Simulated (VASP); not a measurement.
Runs of VASP 6.6.1 on CsPbCl3. The structure is cubic, space group Pm-3m (No. 221). The conventional cell has a = 5.680 Å, b = 5.680 Å, c = 5.680 Å, α = 90.00°, β = 90.00°, γ = 90.00°. Cs (site symmetry m-3m) has 12 Cl at 4.02 Å and 8 Pb at 4.92 Å within 5.3 Å. Pb (site symmetry m-3m) has 6 Cl at 2.84 Å within 3.7 Å. Within 3.7 Å of Cl (site symmetry 4/mmm) lie 2 Pb at 2.84 Å. 

```tsv
level	potentials or basis	k mesh	smearing	gap on the mesh (eV)	pressure (GPa)
PBE	VASP PAW PBE potentials, release 64 (Cs_sv, Pb_d, Cl)	4 × 4 × 4	gaussian 0.1 eV	2.10	0.7
PBE+D3(BJ)	VASP PAW PBE potentials, release 64 (Cs_sv, Pb_d, Cl)	2 × 2 × 2	gaussian 0.1 eV	2.04	0.9
PBE+D3(BJ)	VASP PAW PBE potentials, release 64 (Cs_sv, Pb_d, Cl)	4 × 4 × 4	gaussian 0.1 eV	2.10	-0.1
PBE	VASP PAW PBE potentials, release 64 (Cs_sv, Pb_d, Cl)	2 × 2 × 2	gaussian 0.1 eV	2.04	(a)
LDA	VASP PAW LDA potentials, release 64 (Cs_sv, Pb_d, Cl)	2 × 2 × 2	fermi-dirac 0.0022 eV	1.79	-0.9
LDA	VASP PAW LDA potentials, release 64 (Cs_sv, Pb_d, Cl)	2 × 2 × 2	gaussian 0.1 eV	1.79	-0.9
LDA	VASP PAW LDA potentials, release 64 (Cs_sv, Pb_d, Cl)	1 × 1 × 1	gaussian 0.0033 eV	-	(b)
```

Alike in all rows: task single point; no spin polarisation; cell as given; cutoff (eV) 500.

Problem. Fill in the values left out.

Solution. (a) 1.8; (b) -5.0.

Caveats: some runs use coarse meshes; spin-orbit coupling is left out, which moves the levels of the heavy elements.

A k mesh can miss the band edges, and the runs leave out spin-orbit coupling on Cs, Pb.

Wall time of the runs with 5 atoms in the input: LDA single point (3 runs), 9.4 to 25 s each; PBE single point (2 runs), 26 to 49 s each; PBE+D3(BJ) single point (2 runs), 35 to 50 s each. They ran on one MPI rank of Intel Xeon Platinum 8375C (Ice Lake). Launch command of the longest: `mpirun -np 1 vasp_std > vasp.out`. Each time covers all that its run computed. The hosts were shared with other jobs, which can slow a run.
